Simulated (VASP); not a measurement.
CoGeF4:

```
CELL_PARAMETERS angstrom
0.00000 3.21255 3.21255
3.21255 0.00000 3.21255
3.21255 3.21255 0.00000
ATOMIC_POSITIONS crystal
Co 0.00000 0.00000 0.00000
Ge 0.75000 0.75000 0.75000
F 0.37500 0.87500 0.37500
F 0.37500 0.37500 0.87500
F 0.37500 0.37500 0.37500
F 0.87500 0.37500 0.37500
```

| Property | Result |
| --- | --- |
| Program | VASP 6.6.1 |
| Task | relaxation of cell and atoms |
| Functional | PBE |
| Potentials or basis | VASP PAW PBE potentials, release 64 (Co, Ge_d, F) |
| Cutoff | 600 eV |
| k mesh | 10 × 10 × 10 |
| Occupations | gaussian, width 0.1 eV |
| Spin | collinear spin, ferromagnetic start |
| Starting moments | [2.39, 0.0, 0.26, 0.26, 0.26, 0.26] μB |

At the start: pressure 3.5 GPa; volume 11.05 Å³/atom.

Question: Where does the relaxation end?

Answer: Over 5 steps the energy falls by 4.6 meV/atom and the volume is 11.48 Å³/atom (+3.9 %); space group F-43m (No. 216, to 0.1 Å) before and after; moment 3.00 μB per cell.

Step by step:
| step | energy change (eV) | largest force (eV/Å) | pressure (GPa) | volume (Å³) |
| --- | --- | --- | --- | --- |
| 1 | 0.0000 | 0.1110 | 3.47 | 66.31 |
| 2 | -0.0274 | 0.0250 | 0.34 | 68.64 |
| 3 | -0.0276 | 0.0382 | 0.03 | 68.89 |
| 4 | -0.0276 | 0.0355 | 0.06 | 68.84 |
| 5 | -0.0277 | 0.0030 | 0.00 | 68.89 |

Final structure:
```
Co Ge F
1.0
     0.00000    3.25364    3.25364
     3.25364    0.00000    3.25364
     3.25364    3.25364    0.00000
Co Ge F
1 1 4
Direct
  0.00000 0.00000 0.00000
  0.75000 0.75000 0.75000
  0.37463 0.87611 0.37463
  0.37463 0.37463 0.87611
  0.37463 0.37463 0.37463
  0.87611 0.37463 0.37463
```

Caveat: a cell with one magnetic atom can't hold antiferromagnetic order, which such compounds often take.

Time and hardware: the PBE cell relaxation behind this (6 atoms in its input) took 3.7 min on 2 MPI ranks of Intel Xeon 6975P-C (Granite Rapids). Launch command: `mpirun -np 2 vasp_std > vasp.out`. The host was shared with other jobs, which can slow a run.
